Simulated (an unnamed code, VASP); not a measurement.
One calculation of Ga2O3, two programs

The input INCAR:

```
ALGO = Normal ; EDIFF = 1E-6
ENCUT = 600 ; GGA = PE
GGA_COMPAT = False ; ISIF = 2
ISMEAR = -1 ; LASPH = True
LCHARG = False ; LREAL = Auto
LWAVE = False ; NBANDS = 202
NELM = 120 ; PREC = Accurate
SIGMA = 0.01
```

Contents of KPOINTS:

```
k-points
0
Gamma
  1 1 1
```

The input POSCAR:

```
Ga2O3
1.0
    2.5289754500      1.4601046700      4.5413080100
   -5.0579508900      2.9202093400      9.0826160100
    0.0000000000     -5.8404185800      9.0826160400
Ga O
16 24
Direct
    0.8558413500      0.4279206750      0.4279206750
    0.6441586500      0.3220793250      0.3220793250
    0.1441586500      0.0720793250      0.0720793250
    0.3558413500      0.1779206750      0.1779206750
    0.8558413500      0.4279206750      0.9279206750
    0.6441586500      0.3220793250      0.8220793250
    0.1441586500      0.0720793250      0.5720793250
    0.3558413500      0.1779206750      0.6779206750
    0.8558413500      0.9279206750      0.4279206750
    0.6441586500      0.8220793250      0.3220793250
    0.1441586500      0.5720793250      0.0720793250
    0.3558413500      0.6779206750      0.1779206750
    0.8558413500      0.9279206750      0.9279206750
    0.6441586500      0.8220793250      0.8220793250
    0.1441586500      0.5720793250      0.5720793250
    0.3558413500      0.6779206750      0.6779206750
    0.7500000000      0.2234501550      0.0265498450
    0.4469003100      0.0265498450      0.3750000000
    0.0530996900      0.3750000000      0.2234501550
    0.2500000000      0.2765498450      0.4734501550
    0.9469003100      0.1250000000      0.2765498450
    0.5530996900      0.4734501550      0.1250000000
    0.7500000000      0.2234501550      0.5265498450
    0.4469003100      0.0265498450      0.8750000000
    0.0530996900      0.3750000000      0.7234501550
    0.2500000000      0.2765498450      0.9734501550
    0.9469003100      0.1250000000      0.7765498450
    0.5530996900      0.4734501550      0.6250000000
    0.7500000000      0.7234501550      0.0265498450
    0.4469003100      0.5265498450      0.3750000000
    0.0530996900      0.8750000000      0.2234501550
    0.2500000000      0.7765498450      0.4734501550
    0.9469003100      0.6250000000      0.2765498450
    0.5530996900      0.9734501550      0.1250000000
    0.7500000000      0.7234501550      0.5265498450
    0.4469003100      0.5265498450      0.8750000000
    0.0530996900      0.8750000000      0.7234501550
    0.2500000000      0.7765498450      0.9734501550
    0.9469003100      0.6250000000      0.7765498450
    0.5530996900      0.9734501550      0.6250000000
```

Input for the unnamed code:

```yaml
crystal:
  lattice:
    - [2.52897545, 1.46010467, 4.54130801]
    - [-5.05795089, 2.92020934, 9.08261601]
    - [0.0, -5.84041858, 9.08261604]
  atoms:
    - { symbol: Ga, position: [0.85584135, 0.427920675, 0.427920675] }
    - { symbol: Ga, position: [0.64415865, 0.322079325, 0.322079325] }
    - { symbol: Ga, position: [0.14415865, 0.072079325, 0.072079325] }
    - { symbol: Ga, position: [0.35584135, 0.177920675, 0.177920675] }
    - { symbol: O, position: [0.75, 0.223450155, 0.026549845] }
    - { symbol: O, position: [0.44690031, 0.026549845, 0.375] }
    - { symbol: O, position: [0.05309969, 0.375, 0.223450155] }
    - { symbol: O, position: [0.25, 0.276549845, 0.473450155] }
    - { symbol: O, position: [0.94690031, 0.125, 0.276549845] }
    - { symbol: O, position: [0.55309969, 0.473450155, 0.125] }
    - { symbol: Ga, position: [0.85584135, 0.427920675, 0.927920675] }
    - { symbol: Ga, position: [0.64415865, 0.322079325, 0.822079325] }
    - { symbol: Ga, position: [0.14415865, 0.072079325, 0.572079325] }
    - { symbol: Ga, position: [0.35584135, 0.177920675, 0.677920675] }
    - { symbol: O, position: [0.75, 0.223450155, 0.526549845] }
    - { symbol: O, position: [0.44690031, 0.026549845, 0.875] }
    - { symbol: O, position: [0.05309969, 0.375, 0.723450155] }
    - { symbol: O, position: [0.25, 0.276549845, 0.973450155] }
    - { symbol: O, position: [0.94690031, 0.125, 0.776549845] }
    - { symbol: O, position: [0.55309969, 0.473450155, 0.625] }
    - { symbol: Ga, position: [0.85584135, 0.927920675, 0.427920675] }
    - { symbol: Ga, position: [0.64415865, 0.822079325, 0.322079325] }
    - { symbol: Ga, position: [0.14415865, 0.572079325, 0.072079325] }
    - { symbol: Ga, position: [0.35584135, 0.677920675, 0.177920675] }
    - { symbol: O, position: [0.75, 0.723450155, 0.026549845] }
    - { symbol: O, position: [0.44690031, 0.526549845, 0.375] }
    - { symbol: O, position: [0.05309969, 0.875, 0.223450155] }
    - { symbol: O, position: [0.25, 0.776549845, 0.473450155] }
    - { symbol: O, position: [0.94690031, 0.625, 0.276549845] }
    - { symbol: O, position: [0.55309969, 0.973450155, 0.125] }
    - { symbol: Ga, position: [0.85584135, 0.927920675, 0.927920675] }
    - { symbol: Ga, position: [0.64415865, 0.822079325, 0.822079325] }
    - { symbol: Ga, position: [0.14415865, 0.572079325, 0.572079325] }
    - { symbol: Ga, position: [0.35584135, 0.677920675, 0.677920675] }
    - { symbol: O, position: [0.75, 0.723450155, 0.526549845] }
    - { symbol: O, position: [0.44690031, 0.526549845, 0.875] }
    - { symbol: O, position: [0.05309969, 0.875, 0.723450155] }
    - { symbol: O, position: [0.25, 0.776549845, 0.973450155] }
    - { symbol: O, position: [0.94690031, 0.625, 0.776549845] }
    - { symbol: O, position: [0.55309969, 0.973450155, 0.625] }
basis:
  ecutwfc: 420.0
  ecutrho_ratio: 4
  xc_grid: 2
  fft_grid_basis: typed
  precision: f64
kpoints:
  mp_grid: { grid: [1, 1, 1] }
hamiltonian:
  pseudopotentials: { kind: paw, paw: { folder: soft_1 } }
scf:
  max_iter: 80
  self_checks: high
  occupations: { method: fermi_dirac, width: 0.01 }
output:
  forces: true
checkpoint:
  write: "../host.s2.run"
  compress: false
  write_wavefunctions: true
  write_every: 100000
```

Alike in both runs: task single point; functional PBE; k mesh 1 × 1 × 1; occupations fermi-dirac, width 0.01 eV; no spin polarisation.

|  | VASP | unnamed code |
| --- | --- | --- |
| version | VASP 6.6.1 | unnamed code |
| potentials or method | VASP PAW PBE potentials, release 64 (Ga_d, O) | plane-wave PAW DFT |
| plane-wave cutoff (eV) | 600 | 420 |
| valence electrons in the cell | 352 | 352 |

|  | VASP | unnamed code | unnamed code less VASP |
| --- | --- | --- | --- |
| gap on the k mesh at the Fermi level (eV) | 2.49 | 2.51 | +0.013 |
| rms of the force components (eV/Å) | 0.284 | 0.282 | -0.0017 |

The k mesh is coarse, so the values compare programs but aren't converged.

Cost of the runs:

- unnamed code: 1.2 s of wall time on 8 threads of an AMD EPYC 9R45 (Zen 5), started by `dft run input.yaml --threads 8 --pin off --max-ram 18841MiB --backend cpu --events-out ev --progress --plain --runs-dir out`.

Each time is that of a single run on a shared host, so it is rough. A run may also have computed things that aren't shown. The unnamed code was a development build. These times show the scale of the cost.
